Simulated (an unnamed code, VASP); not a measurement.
Zn: VASP beside the unnamed code

```xyz
1
Lattice="-1.5690 1.5690 1.5690 1.5690 -1.5690 1.5690 1.5690 1.5690 -1.5690" Properties=species:S:1:pos:R:3 pbc="T T T"
Zn    0.0000    0.0000    0.0000
```

Alike in both runs: task single point; functional r2SCANh; k mesh 6 × 6 × 6; occupations fermi-dirac, width 0.05 eV; no spin polarisation.

|  | VASP | unnamed code |
| --- | --- | --- |
| version | VASP 6.6.1 | unnamed code |
| potentials or method | VASP PAW PBE potentials, release 64 (Zn) | unnamed-code PAW |
| plane-wave cutoff (eV) | 520 | 500 |
| valence electrons in the cell | 12 | 12 |

VASP gave:

| Item | Value |
| --- | --- |
| gap on the k mesh at the Fermi level (eV) | none |
| pressure (GPa) | -3.3 |

**Question.** What did the unnamed code give for the same quantities?

**Answer.** gap on the k mesh at the Fermi level (eV): none; pressure (GPa): -3.6.

VASP's potentials were made for PBE, not for r2SCANh. A gap of «none» marks a metal or a gap that the smearing closes.

The k mesh is coarse, so the values compare programs but aren't converged.

Run times:

|  | VASP | unnamed code |
| --- | --- | --- |
| wall time | not given | 6.7 s |
| run on | 1 core | 2 threads |
| processor | Intel Xeon Platinum 8259CL (Skylake/Cascade Lake) | AMD EPYC 7R13 (Zen 3) |
| GPUs | none | 1 NVIDIA H100 GPU |
| launch command | `mpirun -np 1 vasp_std > vasp.out` | not recorded |

Each time is that of a single run on a host shared with other jobs, which can slow it. A time includes anything else that the run computed. The unnamed code was a development build. These times show the scale of the cost.
